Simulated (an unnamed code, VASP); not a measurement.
# PbSe in VASP and in the unnamed code

```xyz
2
Lattice="0.0000 3.0621 3.0621 3.0621 0.0000 3.0621 3.0621 3.0621 0.0000" Properties=species:S:1:pos:R:3 pbc="T T T"
Pb    0.0000    0.0000    0.1500
Se    3.0621    3.0621    3.0621
```

Change from the starting cell: all Pb atoms moved -0.150 Å, as atom 1 towards its neighbour atom 2 (Se) at 3.062 Å.

Alike in both runs: task single point; functional PBE; dispersion D3(BJ); k mesh 10 × 10 × 10; occupations gaussian, width 0.03 eV; no spin polarisation.

```csv
,VASP,unnamed code
version,VASP 6.6.1,unnamed code
potentials or method,"VASP PAW PBE potentials, release 64 (Pb_d, Se)","scalar-relativistic, plane waves, PAW"
plane-wave cutoff (eV),520,420
valence electrons in the cell,20,30
```

VASP gave:

- gap on the k mesh at the Fermi level (eV): 0.54
- least direct gap on the mesh (eV): 0.54
- pressure (GPa): 0.6
- traceless stress, the component that is largest in VASP (GPa): 0.64
- rms of the force components (eV/Å): 0.084

Task: What did the unnamed code give for the same quantities?

Result: gap on the k mesh at the Fermi level (eV): 0.53; least direct gap on the mesh (eV): 0.53; pressure (GPa): 0.6; traceless stress, the component that is largest in VASP (GPa): 0.64; rms of the force components (eV/Å): 0.082.

Atom by atom the forces differ by 0.002 eV/Å (rms over components). VASP's potentials hold 20 valence electrons a cell and the unnamed code's 30, so a difference there can come from the potentials and not from the codes.

Spin-orbit coupling is off throughout.

Time and hardware:

|  | VASP | unnamed code |
| --- | --- | --- |
| wall time | not given | 11 s |
| run on | 1 core | 1 thread |
| processor | Intel Xeon 6975P-C (Granite Rapids) | not recorded |
| launch command | `mpirun -np 1 vasp_std > vasp.out` | `dft run input.yaml --threads 1 --pin off --max-ram 1228MiB --backend cpu --events-out ev --progress --plain --runs-dir out` |

Each time is that of a single run on a shared host, so it is rough. A run may also have computed things that aren't shown. The unnamed code was a development build. These times show the scale of the cost.
